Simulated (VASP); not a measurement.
# MgSi11O24 (a cell with a defect) in VASP: single point with PBE

Aim: the single point of MgSi11O24 (a cell with a defect) with PBE.

Program: VASP 6.6.1. These are calculated values, not measurements. Logs are shortened: lines on timing, memory, paths and dates and some standing lists are left out, and cuts for length are marked.

**1. The cell of the first run**

The cell holds a defect, 36 atoms: a = 7.454 Å, b = 7.454 Å, c = 10.042 Å, α = 70.32°, β = 70.32°, γ = 71.37°.

**2. Single point, PBE**

File INCAR:

```
SYSTEM = MgSi11O24
ALGO     = Normal         ! electronic algorithm
EDIFF    = 1E-6           ! SCF threshold, eV
ENCUT    = 520            ! plane-wave cutoff, eV
GGA      = PE             ! functional
GGA_COMPAT= .FALSE.      
ISIF     = 2              ! what is computed and relaxed
ISMEAR   = -1             ! smearing method
LASPH    = .TRUE.         ! aspherical terms in the spheres
LCHARG   = .FALSE.        ! write CHGCAR
LREAL    = Auto         
LWAVE    = .FALSE.        ! write WAVECAR
NBANDS   = 119            ! bands
NELECT   = 192.0        
NELM     = 120            ! most SCF steps
PREC     = Accurate       ! precision mode
SIGMA    = 0.01           ! smearing width, eV
```

File KPOINTS:

```
Automatic mesh
0
Gamma
  2 2 2
  0.5 0.5 0.5
```

File POSCAR:

```
MgSi11O24
1.0
   -2.5104095144      4.3481568267      5.5092742089
    5.0208190287      0.0000000000      5.5092742089
    5.0208190287      8.6963136534      0.0000000000
Si O Mg
11 24 1
Direct
    0.4046716696      0.9058133216      0.0413622848
    0.9026591502      0.4365144857      0.2726992673
   -0.0025371964     -0.0052985517      0.2621222128
    0.5000227893      0.4898470256      0.0062545747
    0.0933773758      0.5597910109      0.4494319293
    0.5900186666      0.0591914696      0.2075295848
    0.4025241978      0.9490550509      0.5458222111
    0.9003602024      0.4303509985      0.7754380276
    0.0038585846      0.0036177900      0.7601075176
    0.1044650902      0.5711227864      0.9348312263
    0.6058305038      0.0767976791      0.7119731144
    0.0676699421      0.4816656489      0.3234893709
    0.5554749442      0.9516446593      0.1042352888
    0.0523796827      0.8035646213      0.3903956876
    0.5614983924      0.2921060276      0.1279020897
    0.1810296560      0.0069824055      0.1150397543
    0.6891317261      0.5387519805      0.3423316398
    0.2978013145      0.4596853489      0.4816728952
    0.8163182714      0.9748826885      0.2154656976
    0.4265685556      0.6705812765      0.0825573648
    0.9439611817      0.1934302664      0.3127547148
    0.4360546568      0.0285853158      0.3657613115
    0.9526284232      0.5112851291      0.0917658840
    0.0648417968      0.4873905205      0.8195288444
    0.5612317444      1.0237506422      0.5826851121
    0.0798374121      0.8088175549      0.8830050444
    0.5908474140      0.2997479462      0.6854917218
    0.1751205724      0.0617195755      0.6146158888
    0.6868570548      0.5280119722      0.8686746668
    0.3258370755      0.4693822427      0.9536848805
    0.8301731008      0.9513257422      0.7261241047
    0.4210002993      0.7232973938      0.6075014556
    0.9277055291      0.1914850238      0.8317242175
    0.4509118422     -0.0115664102      0.8661126213
    0.9148438766      0.5190698919      0.6023654433
    0.5034069243      0.5037871286      0.5288479331
```

Potentials or basis: VASP PAW PBE potentials, release 64 (Si, O, Mg).

The run is started by

```bash
cat potpaw_PBE.64/Si/POTCAR potpaw_PBE.64/O/POTCAR potpaw_PBE.64/Mg/POTCAR > POTCAR
mpirun -np 1 vasp_std > vasp.out
```

OUTCAR:

```text
SYSTEM = MgSi11O24
   EDIFF = 1E-6
   ENCUT = 520
   GGA = PE
   ISIF = 2
   ISMEAR = -1
   LASPH = .TRUE.
   LREAL = Auto
   NELECT = 192.0
   NELM = 120
   PREC = Accurate

 ion  position               nearest neighbor table
   1  0.405  0.906  0.041-  34 1.61  16 1.62  20 1.63  13 1.63   4 3.07   3 3.12   6 3.14  11 3.14

   2  0.903  0.437  0.273-  17 1.56  12 1.64  23 1.66  21 1.67   5 3.11  36 3.24
   3  0.997  0.995  0.262-  14 1.61  21 1.61  19 1.63  16 1.64   1 3.12   6 3.13   5 3.14
   4  0.500  0.490  0.006-  15 1.61  29 1.62  30 1.62  20 1.63   1 3.07  10 3.09   8 3.11
   5  0.093  0.560  0.449-  18 1.56  12 1.64  14 1.67  35 1.67   8 3.05   2 3.11   3 3.14  36 3.28

   6  0.590  0.059  0.208-  22 1.61  19 1.62  15 1.63  13 1.63   3 3.13   7 3.13   1 3.14
   7  0.403  0.949  0.546-  32 1.56  25 1.64  28 1.66  22 1.66   9 3.02  11 3.11   6 3.13  36 3.21
[... 30 lines left out ...]
  34  0.451  0.988  0.866-   1 1.61  11 1.66
  35  0.915  0.519  0.602-   8 1.62   5 1.67
  36  0.503  0.504  0.529-  32 1.89  18 1.90  17 1.91  27 1.91  11 3.09   7 3.21   2 3.24   5 3.28

  LATTYP: Found a base centered monoclinic cell.
 ALAT       =    12.1085520585
 B/A-ratio  =     0.7181959999
 C/A-ratio  =     0.8293013078
 COS(beta)  =    -0.4146506539

  Lattice vectors:

 A1 = (   2.5104095144,  -4.3481568267,  -5.5092742089)
 A2 = (  -5.0208190287,   0.0000000000,  -5.5092742089)
 A3 = (   5.0208190287,   8.6963136534,   0.0000000000)

Analysis of symmetry for initial positions (statically):
=====================================================================
 Subroutine PRICEL returns:
 Original cell was already a primitive cell.

 Routine SETGRP: Setting up the symmetry group for a
 base centered monoclinic supercell.

 Subroutine GETGRP returns: Found  1 space group operations
 (whereof  1 operations were pure point group operations)
 out of a pool of  4 trial point group operations.

The static configuration has the point symmetry C_1 .

Analysis of symmetry for dynamics (positions and initial velocities):
=====================================================================
 Subroutine PRICEL returns:
 Original cell was already a primitive cell.

 Routine SETGRP: Setting up the symmetry group for a
 base centered monoclinic supercell.

 Subroutine GETGRP returns: Found  1 space group operations
 (whereof  1 operations were pure point group operations)
 out of a pool of  4 trial point group operations.

The dynamic configuration has the point symmetry C_1 .
[... 149 lines left out ...]
   NSW    =      0    number of steps for IOM
   IBRION =     -1    ionic relax: 0-MD 1-quasi-New 2-CG
   NFREE  =      0    steps in history (QN), initial steepest desc. (CG)
   ISIF   =      2    stress and relaxation
   ISYM   =      2    0-nonsym 1-usesym 2-fastsym
   POTIM  = 0.5000    time-step for ionic-motion
   TEBEG  =    0.0;   TEEND  =   0.0 temperature during run
   PSTRESS=    0.0 pullay stress
   NELECT =     192.0000    total number of electrons
   NUPDOWN=      -1.0000    fix difference up-down
   EMIN   =  10.00;   EMAX   =-10.00  energy-range for DOS
   EFERMI =   0.00;   METHOD = LEGACY
   ISMEAR =    -1;   SIGMA  =   0.01  broadening in eV -4-tet -1-fermi 0-gaus
   EFERMI_NEDOS =   21; number of points for ismear=-14 and -15
   IALGO  =     38    algorithm
   IMIX   =      4    mixing-type and parameters
     AMIX     =   0.40;   BMIX     =  1.00
     AMIX_MAG =   1.60;   BMIX_MAG =  1.00
  volume/ion in A,a.u.               =      13.36        90.18
  Fermi-wavevector in a.u.,A,eV,Ry     =   1.205306  2.277697 19.766023  1.452762
  Thomas-Fermi vector in A             =   2.341006
   LORBIT       =      0    0 simple, 1 ext, 2 COOP (PROOUT), +10 PAW based schemes
   GGA     = PE    functional components
   LHFCALC =     F    Hartree Fock is set to
   AEXX    =    0.0000 exact exchange contribution
   IVDW    =     0    specifies the selected vdW correction
   LEPSILON=     F    determine dielectric tensor
   LRPA    =     F    only Hartree local field effects (RPA)
 non-spin polarized calculation
  energy-cutoff  :      520.00
  volume of cell :      481.10
 maximum number of plane-waves:     12962
   NGX = 27   NGY = 27   NGZ = 37

 number of electron     192.0000006 magnetization

 Free energy of the ion-electron system (eV)
  ---------------------------------------------------
  ext. energy  EPLUGINS =         0.00000000
  ---------------------------------------------------
  free energy    TOTEN  =      -271.80110808 eV

  energy without entropy =     -271.80110808  energy(sigma->0) =     -271.80110808

 E-fermi :   1.9223     XC(G=0):  -8.9867

 val. band max:        1.6548693788   @ k =   0.2500   0.2500   0.2500
 cond. band min:       6.5617586866   @ k =   0.2500   0.2500   0.2500
 fundamental gap:      4.9068893078
 Fermi energy:         1.9222832110

 k-point     1 :       0.2500    0.2500    0.2500
  band No.  band energies     occupation
      1     -18.9717      2.00000
      2     -18.6208      2.00000
      3     -18.3632      2.00000
      4     -18.3104      2.00000
      5     -18.2225      2.00000
      6     -17.9869      2.00000
[... 433 lines left out ...]
    107       9.7490      0.00000
    108       9.8462      0.00000
 [bands above 108 left out]

------------------------ aborting loop because EDIFF is reached ----------------------------------------

  FORCE on cell =-STRESS in cart. coord.  units (eV):
  Direction    XX          YY          ZZ          XY          YZ          ZX
  --------------------------------------------------------------------------------------
  -------------------------------------------------------------------------------------
  Total       21.5382646     17.6384337     19.1640590     -3.3081888      0.2971844     -1.3285982
  in kB       71.7277393     58.7403394     63.8210484    -11.0170854      0.9896974     -4.4245600
  external PRESSURE =      64.7630424 kB  Pullay stress =       0.0000000 kB

 VOLUME and BASIS-vectors are now :
 -----------------------------------------------------------------------------
  energy-cutoff  :      520.00
  volume of cell :      481.10
      direct lattice vectors                 reciprocal lattice vectors
    -2.510409514  4.348156827  5.509274209    -0.099585346  0.057495626  0.090756056
     5.020819029  0.000000000  5.509274209     0.099585346 -0.057495626  0.090756056
     5.020819029  8.696313653  0.000000000     0.049792673  0.086243439 -0.045378028

 POSITION                                       TOTAL-FORCE (eV/Angst)
 -----------------------------------------------------------------------------------
      3.73971      2.11928      7.21982        -0.000887      0.007769     -0.007203
      1.29479      6.29638      7.37787        -0.095026     -0.011761      0.015270
      3.80624      6.61662     10.97538        -0.007007     -0.012073     -0.007384
      1.23557      2.22857      5.45346        -0.011609      0.016264      0.005407
      4.83271      4.31442      3.59848         0.050464     -0.057309     -0.030313
     -0.14203      4.37024      3.57668        -0.020915     -0.016157      0.014164
[... 28 lines left out ...]
      3.33389      9.21624      7.89982        -0.026862     -0.025667      0.027055
      3.92092      6.78792      5.54891         0.019104     -0.011969      0.003252
 -----------------------------------------------------------------------------------
    total drift:                                0.004868     -0.003055      0.020319

  FREE ENERGIE OF THE ION-ELECTRON SYSTEM (eV)
  ---------------------------------------------------
  free  energy   TOTEN  =      -271.8011080815 eV

  energy  without entropy=     -271.8011080815  energy(sigma->0) =     -271.80110808
```

stdout:

```text
POSCAR found type information on POSCAR SiO Mg
 POSCAR found :  3 types and      36 ions
 scaLAPACK will be used
 LDA part: xc-table for (Slater+PW92), standard interpolation
 POSCAR, INCAR and KPOINTS ok, starting setup
 FFT: planning ... GRIDC
 FFT: planning ... GRID_SOFT
 FFT: planning ... GRID
 WAVECAR not read
 entering main loop
 the old and the new charge density differ
 old charge density:   190.00000 new  192.00000
    0.494E+01
```

Run time: 17 min. Hardware: 1 thread of Intel Xeon 8259CL, shared host; peak memory 0.6 GiB.

Results:

```yaml
Free_energy: -271.8011 eV
Largest_force: 0.129 eV/Å
```

Forces on the atoms (eV/Å):
```
Si  -0.001  0.008 -0.007
Si  -0.095 -0.012  0.015
Si  -0.007 -0.012 -0.007
Si  -0.012  0.016  0.005
Si   0.050 -0.057 -0.030
Si  -0.021 -0.016  0.014
Si   0.049 -0.060  0.083
Si   0.014 -0.009 -0.015
Si   0.021  0.038 -0.008
Si  -0.032 -0.004  0.020
Si  -0.067  0.020 -0.084
O    0.019  0.007 -0.002
O    0.021 -0.008  0.008
O   -0.017  0.020 -0.037
O   -0.011 -0.007 -0.013
O    0.016  0.010 -0.002
O    0.112 -0.002 -0.061
O   -0.049  0.106  0.054
O    0.006  0.007  0.012
O    0.001 -0.016  0.002
O    0.020 -0.008  0.035
O    0.014  0.035 -0.016
O    0.004  0.024 -0.019
O    0.008 -0.004 -0.005
O    0.004  0.004 -0.016
O   -0.011 -0.008 -0.006
O    0.070 -0.022  0.097
O   -0.009 -0.010  0.016
O   -0.002  0.005 -0.002
O    0.006  0.000  0.007
O    0.010 -0.016 -0.019
O   -0.075  0.035 -0.081
O   -0.006 -0.006  0.005
O   -0.026 -0.019  0.027
O   -0.027 -0.026  0.027
Mg   0.019 -0.012  0.003
```

Levels at points of the mesh, in eV from the Fermi level:
```csv
k point,band 93,band 94,band 95,band 96,band 97,band 98,band 99,band 100
"(0.25, 0.25, 0.25)",-0.67,-0.61,-0.43,-0.27,4.64,6.38,6.76,6.87
```

Caveat: the cell carries a net charge on a neutralising background, which shifts energy and pressure; the cell is charged against a uniform background, so pressure and absolute levels hang on convention.
